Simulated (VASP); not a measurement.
# SiRu (Pm-3m) in VASP: further runs

SiRu is run at these levels: PBE+D3(BJ), PBE+D4, PBE, LDA, PBEsol; tasks: single point.

All numbers are computed with VASP 6.6.1; they aren't measurements. Logs are shortened: lines on timing, memory, paths and dates and some standing lists are left out, and cuts for length are marked.

## 1. The cell of the first run

The structure is cubic, space group Pm-3m (No. 221). Conventional cell: a = 2.908 Å, b = 2.908 Å, c = 2.908 Å, α = 90.00°, β = 90.00°, γ = 90.00°. Ru (site symmetry m-3m) has 8 Si at 2.52 Å and 6 Ru at 2.91 Å within 3.3 Å. Si (site symmetry m-3m) has 8 Ru at 2.52 Å and 6 Si at 2.91 Å within 3.3 Å.

## 2. Single point, PBE+D3(BJ)

Contents of INCAR:

```
SYSTEM = SiRu
  PREC = Accurate
  ENCUT = 500
  EDIFF = 1E-6
  ISMEAR = -1
  SIGMA = 0.05
  LREAL = .False.
  LASPH = .True.
  NELM = 120
  ALGO = Normal
  ISIF = 2
  LWAVE = .False.
  LCHARG = .False.
  GGA = PE
  IVDW = 12
  NBANDS = 16
  GGA_COMPAT = .False.
```

Contents of KPOINTS:

```
regular mesh
0
Gamma
  9 9 9
  0 0 0
```

Contents of POSCAR:

```
SiRu
1.0
    2.9083393069      0.0000000000      0.0000000000
    0.0000000000      2.9083393069      0.0000000000
    0.0000000000      0.0000000000      2.9083393069
Ru Si
1 1
Direct
    0.0000000000      0.0000000000      0.0000000000
    0.5000000000      0.5000000000      0.5000000000
```

Potentials or basis: VASP PAW PBE potentials, release 64 (Ru_pv, Si).

Launch:

```
$ cat potpaw_PBE.64/Ru_pv/POTCAR potpaw_PBE.64/Si/POTCAR > POTCAR
$ mpirun -np 1 vasp_std > vasp.out
```

OUTCAR:

```text
SYSTEM = SiRu
   PREC = Accurate
   ENCUT = 500
   EDIFF = 1E-6
   ISMEAR = -1
   LREAL = .False.
   LASPH = .True.
   NELM = 120
   ISIF = 2
   GGA = PE
   IVDW = 12
 IVDW          = 12

 ion  position               nearest neighbor table
   1  0.000  0.000  0.000-   2 2.52   2 2.52   2 2.52   2 2.52   2 2.52   2 2.52   2 2.52   2 2.52

   2  0.500  0.500  0.500-   1 2.52   1 2.52   1 2.52   1 2.52   1 2.52   1 2.52   1 2.52   1 2.52

  LATTYP: Found a simple cubic cell.
 ALAT       =     2.9083393069

  Lattice vectors:

 A1 = (   2.9083393069,   0.0000000000,   0.0000000000)
 A2 = (   0.0000000000,   2.9083393069,   0.0000000000)
 A3 = (   0.0000000000,   0.0000000000,   2.9083393069)

Analysis of symmetry for initial positions (statically):
=====================================================================
 Subroutine PRICEL returns:
 Original cell was already a primitive cell.

 Routine SETGRP: Setting up the symmetry group for a
 simple cubic supercell.

 Subroutine GETGRP returns: Found 48 space group operations
 (whereof 48 operations were pure point group operations)
 out of a pool of 48 trial point group operations.

The static configuration has the point symmetry O_h .

Analysis of symmetry for dynamics (positions and initial velocities):
=====================================================================
 Subroutine PRICEL returns:
 Original cell was already a primitive cell.

 Routine SETGRP: Setting up the symmetry group for a
 simple cubic supercell.

 Subroutine GETGRP returns: Found 48 space group operations
 (whereof 48 operations were pure point group operations)
 out of a pool of 48 trial point group operations.

The dynamic configuration has the point symmetry O_h .

 Subroutine INISYM returns: Found 48 space group operations
 (whereof 48 operations are pure point group operations),
 and found     1 'primitive' translations

----------------------------------------------------------------------------------------

                                     Primitive cell

  volume of cell :      24.6000

  direct lattice vectors                    reciprocal lattice vectors
     2.908339307  0.000000000  0.000000000     0.343838835  0.000000000  0.000000000
     0.000000000  2.908339307  0.000000000     0.000000000  0.343838835  0.000000000
     0.000000000  0.000000000  2.908339307     0.000000000  0.000000000  0.343838835

  length of vectors
     2.908339307  2.908339307  2.908339307     0.343838835  0.343838835  0.343838835

  position of ions in fractional coordinates (direct lattice)
     0.000000000  0.000000000  0.000000000
     0.500000000  0.500000000  0.500000000

  ion indices of the primitive-cell ions
   primitive index   ion index
                 1           1
                 2           2

----------------------------------------------------------------------------------------

 KPOINTS: regular mesh

Automatic generation of k-mesh.
 Grid dimensions read from file:
 generate k-points for:    9    9    9

 Generating k-lattice:

  Cartesian coordinates                     Fractional coordinates (reciprocal lattice)
     0.038204315  0.000000000  0.000000000     0.111111111  0.000000000  0.000000000
     0.000000000  0.038204315  0.000000000     0.000000000  0.111111111  0.000000000
     0.000000000  0.000000000  0.038204315     0.000000000  0.000000000  0.111111111

  Length of vectors
     0.038204315  0.038204315  0.038204315

  Shift w.r.t. Gamma in fractional coordinates (k-lattice)
     0.000000000  0.000000000  0.000000000

 Subroutine IBZKPT returns following result:
 ===========================================

 Found     35 irreducible k-points:

 Following reciprocal coordinates:
            Coordinates               Weight
  0.000000  0.000000  0.000000      1.000000
  0.111111  0.000000  0.000000      6.000000
  0.222222  0.000000  0.000000      6.000000
  0.333333  0.000000  0.000000      6.000000
  0.444444  0.000000  0.000000      6.000000
  0.111111  0.111111  0.000000     12.000000
[... 16 lines left out ...]
  0.333333  0.333333  0.111111     24.000000
  0.444444  0.333333  0.111111     48.000000
 [... further k-points ...]
   k-points           NKPTS =     35   k-points in BZ     NKDIM =     35   number of bands    NBANDS=     16
   number of dos      NEDOS =    301   number of ions     NIONS =      2
   total plane-waves  NPLWV =  13824
   dimension x,y,z NGX =    24 NGY =   24 NGZ =   24
   dimension x,y,z NGXF=    48 NGYF=   48 NGZF=   48
   ions per type =               1   1
   NGX,Y,Z   is equivalent  to a cutoff of  13.72, 13.72, 13.72 a.u.
   NGXF,Y,Z  is equivalent  to a cutoff of  27.44, 27.44, 27.44 a.u.
 SYSTEM =  SiRu
   PREC   = accura    normal or accurate (medium, high low for compatibility)
   ISTART =      0    job   : 0-new  1-cont  2-samecut
   ICHARG =      2    charge: 1-file 2-atom 10-const
   ISPIN  =      1    spin polarized calculation?
   LNONCOLLINEAR =      F non collinear calculations
   LSORBIT =      F    spin-orbit coupling
   LASPH  =      T    aspherical Exc in radial PAW
   ENCUT  =  500.0 eV  36.75 Ry    6.06 a.u.   5.30  5.30  5.30*2*pi/ulx,y,z
   NELM   =    120;   NELMIN=  2; NELMDL= -5     # of ELM steps
   EDIFF  = 0.1E-05   stopping-criterion for ELM
   LREAL  =      F    real-space projection
   EDIFFG = 0.1E-04   stopping-criterion for IOM
   NSW    =      0    number of steps for IOM
   IBRION =     -1    ionic relax: 0-MD 1-quasi-New 2-CG
   NFREE  =      0    steps in history (QN), initial steepest desc. (CG)
   ISIF   =      2    stress and relaxation
   ISYM   =      2    0-nonsym 1-usesym 2-fastsym
   POTIM  = 0.5000    time-step for ionic-motion
   TEBEG  =    0.0;   TEEND  =   0.0 temperature during run
   PSTRESS=    0.0 pullay stress
   NELECT =      18.0000    total number of electrons
   NUPDOWN=      -1.0000    fix difference up-down
   EMIN   =  10.00;   EMAX   =-10.00  energy-range for DOS
   EFERMI =   0.00;   METHOD = LEGACY
   ISMEAR =    -1;   SIGMA  =   0.05  broadening in eV -4-tet -1-fermi 0-gaus
   EFERMI_NEDOS =   21; number of points for ismear=-14 and -15
   IALGO  =     38    algorithm
   IMIX   =      4    mixing-type and parameters
     AMIX     =   0.40;   BMIX     =  1.00
     AMIX_MAG =   1.60;   BMIX_MAG =  1.00
  volume/ion in A,a.u.               =      12.30        83.00
  Fermi-wavevector in a.u.,A,eV,Ry     =   1.475210  2.787743 29.609615  2.176245
  Thomas-Fermi vector in A             =   2.589887
   LORBIT       =      0    0 simple, 1 ext, 2 COOP (PROOUT), +10 PAW based schemes
   GGA     = PE    functional components
   LHFCALC =     F    Hartree Fock is set to
   AEXX    =    0.0000 exact exchange contribution
   IVDW    =    12    specifies the selected vdW correction
   LEPSILON=     F    determine dielectric tensor
   LRPA    =     F    only Hartree local field effects (RPA)
 non-spin polarized calculation
  energy-cutoff  :      500.00
  volume of cell :       24.60
 maximum number of plane-waves:       638
 NGX is ok and might be reduce to    24
   NGX = 11   NGY = 11   NGZ = 11

 number of electron      18.0000002 magnetization

 Free energy of the ion-electron system (eV)
  ---------------------------------------------------
  ext. energy  EPLUGINS =         0.00000000
  ---------------------------------------------------
  free energy    TOTEN  =       -15.88541046 eV

  energy without entropy =      -15.88233028  energy(sigma->0) =      -15.88387037

 E-fermi :  13.6508     XC(G=0): -13.2904

 val. band max:       13.6123313913   @ k =   0.4444   0.4444   0.3333
 cond. band min:      13.8082930661   @ k =   0.4444   0.4444   0.4444
 fundamental gap:      0.1959616748
 Fermi energy:        13.6507757213

 k-point     1 :       0.0000    0.0000    0.0000
  band No.  band energies     occupation
      1     -29.3047      2.00000
      2     -29.3047      2.00000
      3     -29.3047      2.00000
      4       0.3079      2.00000
      5       8.3786      2.00000
      6       8.3786      2.00000
[... 8 lines left out ...]
     15      24.5571      0.00000
     16      25.2987      0.00000

 k-point     2 :       0.1111    0.0000    0.0000
  band No.  band energies     occupation
      1     -29.3392      2.00000
      2     -29.3017      2.00000
      3     -29.3017      2.00000
      4       0.5509      2.00000
      5       8.3898      2.00000
      6       8.4782      2.00000
[... 8 lines left out ...]
     15      24.5606      0.00000
     16      26.1631      0.00000

 k-point     3 :       0.2222    0.0000    0.0000
  band No.  band energies     occupation
      1     -29.4259      2.00000
      2     -29.2940      2.00000
      3     -29.2940      2.00000
      4       1.2556      2.00000
      5       8.1322      2.00000
      6       8.7473      2.00000
[... 8 lines left out ...]
     15      24.5637      0.00000
     16      28.4230      0.00000

 k-point     4 :       0.3333    0.0000    0.0000
  band No.  band energies     occupation
      1     -29.5231      2.00000
      2     -29.2852      2.00000
      3     -29.2852      2.00000
      4       2.3531      2.00000
      5       7.1222      2.00000
      6       9.0898      2.00000
[... 8 lines left out ...]
     15      24.5643      0.00000
     16      26.0488      0.00000
[... 324 lines left out ...]
 k-point    22 :       0.4444    0.2222    0.1111
  band No.  band energies     occupation
      1     -29.5651      2.00000
      2     -29.3913      2.00000
      3     -29.3012      2.00000
      4       4.0208      2.00000
      5       6.6328      2.00000
      6       8.9976      2.00000
[... 8 lines left out ...]
     15      24.4524      0.00000
     16      24.5631      0.00000

 k-point    23 :       0.3333    0.3333    0.1111
  band No.  band energies     occupation
      1     -29.4945      2.00000
      2     -29.4886      2.00000
      3     -29.2981      2.00000
      4       3.7199      2.00000
      5       7.6421      2.00000
      6       8.7452      2.00000
[... 8 lines left out ...]
     15      24.9233      0.00000
     16      25.8274      0.00000

 k-point    24 :       0.4444    0.3333    0.1111
  band No.  band energies     occupation
      1     -29.5518      2.00000
      2     -29.4835      2.00000
      3     -29.2922      2.00000
      4       4.1604      2.00000
      5       7.4475      2.00000
      6       8.7011      2.00000
[... 8 lines left out ...]
     15      24.6273      0.00000
     16      25.5015      0.00000

 [... further k-points ...]

------------------------ aborting loop because EDIFF is reached ----------------------------------------

 Edisp (eV)   -1.18489

 E8    (eV) :    -0.5152

  FORCE on cell =-STRESS in cart. coord.  units (eV):
  Direction    XX          YY          ZZ          XY          YZ          ZX
  --------------------------------------------------------------------------------------
  -------------------------------------------------------------------------------------
  Total       0.00597     0.00597     0.00597    -0.00000    -0.00000    -0.00000
  in kB       0.38854     0.38854     0.38854    -0.00000    -0.00000    -0.00000
  external pressure =        0.39 kB  Pullay stress =        0.00 kB

 VOLUME and BASIS-vectors are now :
 -----------------------------------------------------------------------------
  energy-cutoff  :      500.00
  volume of cell :       24.60
      direct lattice vectors                 reciprocal lattice vectors
     2.908339307  0.000000000  0.000000000     0.343838835  0.000000000  0.000000000
     0.000000000  2.908339307  0.000000000     0.000000000  0.343838835  0.000000000
     0.000000000  0.000000000  2.908339307     0.000000000  0.000000000  0.343838835

 POSITION                                       TOTAL-FORCE (eV/Angst)
 -----------------------------------------------------------------------------------
      0.00000      0.00000      0.00000         0.000000      0.000000      0.000000
      1.45417      1.45417      1.45417         0.000000      0.000000      0.000000
 -----------------------------------------------------------------------------------
    total drift:                                0.000000      0.000000      0.000000

  FREE ENERGIE OF THE ION-ELECTRON SYSTEM (eV)
  ---------------------------------------------------
  free  energy   TOTEN  =       -17.0702993844 eV

  energy  without entropy=      -17.0672192060  energy(sigma->0) =      -17.06875930
```

Wall time 4.4 s (1 thread of Intel Xeon 6975P-C (Granite Rapids), shared host); peak memory 0.15 GiB.

Results:

| Quantity | Value |
| --- | --- |
| Free energy | -17.0703 eV |
| Pressure | 0.0 GPa |
| Band gap on the k mesh | zero (band 9 reaches 13.81 eV, above the bottom of band 10 at 13.49 eV) |
| Dispersion energy per atom | -0.592 eV |

Levels at points of the mesh, in eV from the Fermi level:
| k point | band 7 | band 8 | band 9 | band 10 | band 11 | band 12 |
| --- | --- | --- | --- | --- | --- | --- |
| (0.00, 0.00, 0.00) | -0.99 | -0.99 | -0.99 | 2.60 | 2.60 | 2.60 |

Caveat: pairwise dispersion overbinds metals, which lowers pressure and volume.

## 3. Single point, PBE+D4

This run uses another cell than the first one, of 12.35 Å³/atom, 1.004 times its volume.

Contents of INCAR:

```
SYSTEM = SiRu
  PREC = Accurate
  ENCUT = 500
  EDIFF = 1E-6
  ISMEAR = -1
  SIGMA = 0.05
  LREAL = .FALSE.
  LASPH = .TRUE.
  NELM = 120
  ALGO = Normal
  ISIF = 2
  LWAVE = .FALSE.
  LCHARG = .TRUE.
  GGA = PE
  IVDW = 13
  LELF = .TRUE.
  LVHAR = .TRUE.
  NBANDS = 16
  GGA_COMPAT = .FALSE.
```

Contents of KPOINTS:

```
Automatic mesh
0
G
  9 9 9
  0 0 0
```

Contents of POSCAR:

```
SiRu
1.0
    2.9125447806      0.0000000000      0.0000000000
    0.0000000000      2.9125447806      0.0000000000
    0.0000000000      0.0000000000      2.9125447806
Ru Si
1 1
Direct
    0.0000000000      0.0000000000      0.0000000000
    0.5000000000      0.5000000000      0.5000000000
```

Potentials or basis: VASP PAW PBE potentials, release 64 (Ru_pv, Si).

Launch:

```
$ cat potpaw_PBE.64/Ru_pv/POTCAR potpaw_PBE.64/Si/POTCAR > POTCAR
$ mpirun -np 1 vasp_std > vasp.out
```

Wall time 5 s (1 thread of Intel Xeon 6975P-C (Granite Rapids), shared host); peak memory 0.14 GiB.

Results (log left out):

| Quantity | Value |
| --- | --- |
| Free energy | -16.9902 eV |
| Pressure | 0.0 GPa |
| Band gap on the k mesh | zero (band 9 reaches 13.73 eV, above the bottom of band 10 at 13.42 eV) |
| Dispersion energy per atom | -0.550 eV |

Levels at points of the mesh, in eV from the Fermi level:
| k point | band 5 | band 6 | band 7 | band 8 | band 9 | band 10 | band 11 | band 12 | band 13 | band 14 |
| --- | --- | --- | --- | --- | --- | --- | --- | --- | --- | --- |
| (0.00, 0.00, 0.00) | -5.24 | -5.24 | -0.98 | -0.98 | -0.98 | 2.59 | 2.59 | 2.59 | 9.37 | 9.37 |

Caveat: pairwise dispersion overbinds metals, which lowers pressure and volume.

## 4. Single point, PBE

This run uses another cell than the first one, of 12.67 Å³/atom, 1.030 times its volume.

Contents of INCAR:

```
PREC     = Accurate       # precision mode
ENCUT    = 500            # plane-wave cutoff, eV
EDIFF    = 1E-6           # SCF threshold, eV
ISMEAR   = -1             # smearing method
SIGMA    = 0.05           # smearing width, eV
LREAL    = F              # projectors in reciprocal space
LASPH    = T              # aspherical terms in the spheres
NELM     = 120            # most SCF steps
ALGO     = Normal         # electronic algorithm
ISIF     = 2              # what is computed and relaxed
LWAVE    = F              # write WAVECAR
LCHARG   = T              # write CHGCAR
GGA      = PE             # functional
LELF     = T              # ELF
LVHAR    = T            
NBANDS   = 16             # bands
GGA_COMPAT= F
```

Contents of KPOINTS:

```
regular mesh
0
Gamma
  9 9 9
```

Contents of POSCAR:

```
SiRu
1.0
    2.9368618343      0.0000000000      0.0000000000
    0.0000000000      2.9368618343      0.0000000000
    0.0000000000      0.0000000000      2.9368618343
Ru Si
1 1
Direct
    0.0000000000      0.0000000000      0.0000000000
    0.5000000000      0.5000000000      0.5000000000
```

Launch:

```
$ cat potpaw_PBE.64/Ru_pv/POTCAR potpaw_PBE.64/Si/POTCAR > POTCAR
$ mpirun -np 1 vasp_std > vasp.out
```

Wall time 4.3 s (1 thread of Intel Xeon 6975P-C (Granite Rapids), shared host); peak memory 0.14 GiB.

It converged, with:

- Free energy: -15.9035 eV
- Pressure: 0.0 GPa
- Band gap on the k mesh: zero (band 9 reaches 13.29 eV, above the bottom of band 10 at 12.99 eV)

Levels at points of the mesh, in eV from the Fermi level:
| k point | band 6 | band 7 | band 8 | band 9 | band 10 | band 11 | band 12 | band 13 |
| --- | --- | --- | --- | --- | --- | --- | --- | --- |
| (0.00, 0.00, 0.00) | -5.05 | -0.95 | -0.95 | -0.95 | 2.53 | 2.53 | 2.53 | 9.28 |

## 5. Single point, LDA

This run uses another cell than the first one, of 12.12 Å³/atom, 0.986 times its volume.

Contents of INCAR:

```
ALGO = Normal ; EDIFF = 1E-6
ENCUT = 500 ; GGA = CA
GGA_COMPAT = F ; ISIF = 2
ISMEAR = -1 ; LASPH = T
LCHARG = F ; LREAL = F
LWAVE = F ; NBANDS = 16
NELM = 120 ; PREC = Accurate
SIGMA = 0.05
```

Contents of KPOINTS:

```
k-points
0
Gamma
  9 9 9
```

Contents of POSCAR:

```
SiRu
1.0
    2.8943588151      0.0000000000      0.0000000000
    0.0000000000      2.8943588151      0.0000000000
    0.0000000000      0.0000000000      2.8943588151
Ru Si
1 1
Direct
    0.0000000000      0.0000000000      0.0000000000
    0.5000000000      0.5000000000      0.5000000000
```

Potentials or basis: VASP PAW LDA potentials, release 64 (Ru_pv, Si).

Launch:

```
$ cat potpaw_LDA.64/Ru_pv/POTCAR potpaw_LDA.64/Si/POTCAR > POTCAR
$ mpirun -np 1 vasp_std > vasp.out
```

Run time: 5.1 s. Hardware: 1 thread of Intel Xeon 6975P-C, shared host; peak memory 0.13 GiB.

It converged, with:

- Free energy: -18.0570 eV
- Pressure: 0.8 GPa
- Band gap on the k mesh: zero (band 9 reaches 13.96 eV, above the bottom of band 10 at 13.66 eV)

Levels at points of the mesh, in eV from the Fermi level:
```csv
k point,band 5,band 6,band 7,band 8,band 9,band 10,band 11,band 12,band 13,band 14
"(0.00, 0.00, 0.00)",-5.40,-5.40,-0.98,-0.98,-0.98,2.61,2.61,2.61,9.51,9.51
```

## 6. Single point, PBEsol

This run uses another cell than the first one, of 12.33 Å³/atom, 1.003 times its volume.

Contents of INCAR:

```
PREC = Accurate ; ENCUT = 500
EDIFF = 1E-6 ; ISMEAR = -1
SIGMA = 0.05 ; LREAL = False
LASPH = True ; NELM = 120
ALGO = Normal ; ISIF = 2
LWAVE = False ; LCHARG = False
GGA = PS ; NBANDS = 16
GGA_COMPAT = False
```

Contents of KPOINTS:

```
regular mesh
0
Gamma
  9 9 9
```

Contents of POSCAR:

```
SiRu
1.0
    2.9109818243      0.0000000000      0.0000000000
    0.0000000000      2.9109818243      0.0000000000
    0.0000000000      0.0000000000      2.9109818243
Ru Si
1 1
Direct
    0.0000000000      0.0000000000      0.0000000000
    0.5000000000      0.5000000000      0.5000000000
```

Potentials or basis: VASP PAW PBE potentials, release 64 (Ru_pv, Si).

Launch:

```
$ cat potpaw_PBE.64/Ru_pv/POTCAR potpaw_PBE.64/Si/POTCAR > POTCAR
$ mpirun -np 1 vasp_std > vasp.out
```

It took 7.9 s on 1 thread of Intel Xeon 6975P-C, shared host; peak memory 0.14 GiB.

It converged, with:

```
Free energy            : -17.3421 eV
Pressure               : 0.2 GPa
Band gap on the k mesh : zero (band 9 reaches 13.64 eV, above the bottom of band 10 at 13.33 eV)
```

Levels at points of the mesh, in eV from the Fermi level:
| k point | band 5 | band 6 | band 7 | band 8 | band 9 | band 10 | band 11 | band 12 | band 13 | band 14 |
| --- | --- | --- | --- | --- | --- | --- | --- | --- | --- | --- |
| (0.00, 0.00, 0.00) | -5.27 | -5.27 | -0.96 | -0.96 | -0.96 | 2.61 | 2.61 | 2.61 | 9.41 | 9.41 |

Caveat: the PAW data sets were made with another functional, which shifts forces and pressure a little.

## 7. Summary

| level | potentials or basis | cell | gap on the mesh (eV) | pressure (GPa) |
| --- | --- | --- | --- | --- |
| PBE+D3(BJ) | VASP PAW PBE potentials, release 64 (Ru_pv, Si) | a = 2.908 Å, 2 atoms | none | 0.0 |
| PBE+D4 | VASP PAW PBE potentials, release 64 (Ru_pv, Si) | a = 2.913 Å, 2 atoms | none | 0.0 |
| PBE | VASP PAW PBE potentials, release 64 (Ru_pv, Si) | a = 2.937 Å, 2 atoms | none | 0.0 |
| LDA | VASP PAW LDA potentials, release 64 (Ru_pv, Si) | a = 2.894 Å, 2 atoms | none | 0.8 |
| PBEsol | VASP PAW PBE potentials, release 64 (Ru_pv, Si) | a = 2.911 Å, 2 atoms | none | 0.2 |

Alike in all rows: task single point; no spin polarisation; k mesh 9 × 9 × 9; cutoff (eV) 500; smearing fermi-dirac 0.05 eV.

Caveats: pairwise dispersion overbinds metals, which lowers pressure and volume (some runs); the PAW data sets were made with another functional, which shifts forces and pressure a little (some runs).

Absolute energies hang on the potentials; compare differences alone.
